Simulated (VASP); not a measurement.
# NaGa15As15 (a cell with a defect): single point with LDA

NaGa15As15 (a cell with a defect):

```
Ga Na As
1.0
    -5.66497    5.66497   -5.66497
     5.66497    5.66497    5.66497
     5.66497   -5.66497   -5.66497
Ga Na As
15 1 15
Cartesian
  0.0110 0.0692 -0.0238
  5.6270 -2.7566 -2.7298
  5.5844 -0.1532 -0.1026
  5.6726 2.8495 2.7589
  2.7813 -2.8156 -5.6796
  2.7894 2.8340 -0.0238
  2.8229 5.6860 2.8138
  0.0166 0.0017 -5.6709
  0.0297 2.8303 -2.8326
  -0.0010 5.7343 -0.0118
  5.6640 2.8339 -2.8978
  -2.7070 2.9086 -5.7254
  -2.8284 5.6859 -2.8644
  2.8548 2.8302 -5.6580
  2.8322 5.6951 -2.8552
  3.4078 -0.5878 -2.2804
  4.2315 -4.1708 -4.2358
  4.2375 1.3925 1.3326
  4.2680 4.2742 4.2202
  1.4355 -1.3458 -4.2518
  1.4498 1.4016 -1.4952
  1.3710 4.2883 1.4197
  7.0201 1.3921 -1.4496
  -1.4072 1.4484 -4.2780
  -1.4223 4.2740 -1.4192
  4.1928 1.4019 -4.2380
  4.2395 4.2470 -1.4480
  -4.2227 4.2883 -4.3163
  1.4093 1.4481 -7.0949
  1.4039 4.2657 -4.2838
  1.4520 7.1597 -1.4560
```

- Program: VASP 6.6.1
- Task: single point
- Functional: LDA
- Potentials or basis: VASP PAW LDA potentials, release 64 (Ga_d, Na_pv, As)
- Cutoff: 400 eV
- k mesh: 1 × 1 × 1, shifted
- Occupations: fermi-dirac, width 0.01 eV
- Spin: collinear spin
- Fixed moment: 2 μB
- Dipole correction: no
- Charge: 1
- Further INCAR settings: LREAL = Auto; ALGO = Normal; EDIFF = 1e-06; NBANDS = 164; NELECT = 276.0

```
Largest force                                         : 0.230 eV/Å
Net moment                                            : 2.00 μB per cell
Site moments                                          : Ga +0.02, +0.01, +0.00 (each value once); Na +0.00; As +0.03, +0.05, +0.17, +0.16 (each value once) μB
Valence electrons inside the program's atomic spheres : Ga 11.65, 11.58, 11.57, 11.67, 11.66 (each value once); Na 6.07; As 2.81, 2.80, 2.79, 2.82 (each value once)
```

Forces in eV/Å, atoms in the order of the input:
```
Ga   0.023 -0.007 -0.003
Ga   0.127 -0.126 -0.127
Ga   0.134  0.131  0.133
Ga   0.025  0.004  0.003
Ga   0.004  0.005  0.025
Ga   0.006 -0.020 -0.007
Ga  -0.020 -0.015  0.013
Ga   0.031 -0.011  0.029
Ga   0.026 -0.028  0.008
Ga  -0.003 -0.005  0.024
Ga  -0.005 -0.021  0.003
Ga  -0.125 -0.125  0.128
Ga   0.012 -0.015 -0.021
Ga   0.008 -0.028  0.026
Ga   0.014  0.021  0.013
Na  -0.028  0.030 -0.029
As  -0.028 -0.018 -0.001
As  -0.037  0.003  0.024
As   0.001  0.021 -0.020
As  -0.107 -0.098 -0.114
As  -0.113  0.112  0.101
As   0.010  0.030  0.001
As   0.021  0.006 -0.037
As   0.000  0.015 -0.017
As  -0.012  0.019 -0.009
As   0.100  0.109 -0.108
As  -0.016  0.005 -0.018
As  -0.004  0.023  0.014
As  -0.012  0.020  0.001
As  -0.015 -0.009 -0.018
As  -0.017 -0.026 -0.018
```

Run time: 12 min on 1 thread of Intel Xeon 8259CL (shared host), peak memory 0.54 GiB.

Caveat: the k points lie up to 0.78 Å⁻¹ apart; the cell carries a net charge on a neutralising background, which shifts energy and pressure; the total moment is fixed, so each spin has its own Fermi level and the state may be an excited one.
